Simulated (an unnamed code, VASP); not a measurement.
# SrLi2SnS4 in VASP and in the unnamed code

```
Li Sr Sn S
1.0
    -3.34219    3.34219    4.01436
     3.34219   -3.34219    4.01436
     3.34219    3.34219   -4.01436
Li Sr Sn S
2 1 1 4
Direct
  0.25000 0.75000 0.50000
  0.75000 0.25000 0.50000
  0.50000 0.50000 0.00000
  0.00000 0.00000 0.00000
  0.03682 0.03682 0.41523
  0.96318 0.37841 0.00000
  0.62159 0.62159 0.58477
  0.37841 0.96318 0.00000
```

Alike in both runs: task single point; functional r2SCAN; k mesh 4 × 4 × 4; no spin polarisation.

|  | VASP | unnamed code |
| --- | --- | --- |
| version | VASP 6.6.1 | unnamed code |
| potentials or method | VASP PAW PBE potentials, release 64 (Li_sv, Sr_sv, Sn_d, S) | plane waves, PAW |
| plane-wave cutoff (eV) | 520 | 500 |
| occupations | gaussian, width 0.01 eV | fixed |
| valence electrons in the cell | 54 | 54 |

VASP gave:

- gap on the k mesh at the Fermi level (eV): 2.99
- rms of the force components (eV/Å): 0.007

Q: What did the unnamed code give for the same quantities?

A: gap on the k mesh at the Fermi level (eV): 2.98; rms of the force components (eV/Å): 0.002.

VASP's potentials were made for PBE, not for r2SCAN. Atom by atom the forces differ by 0.005 eV/Å (rms over components).

Noted on VASP's run: the cutoff is under 1.25 times that of the potentials, so the pressure is a little rough.

Cost of the runs:

|  | VASP | unnamed code |
| --- | --- | --- |
| wall time | not given | 8.5 s |
| run on | 1 core | 2 threads |
| processor | virtual AMD Turin | Arm Neoverse V1 |
| launch command | `mpirun -np 1 vasp_std > vasp.out` | `dft run input.yaml --threads 2 --pin off --max-ram 3686MiB --backend cpu --events-out ev --progress --plain --runs-dir out` |

Each time is that of a single run on a shared host, so it is rough. A time includes anything else that the run computed. The unnamed code was a development build.
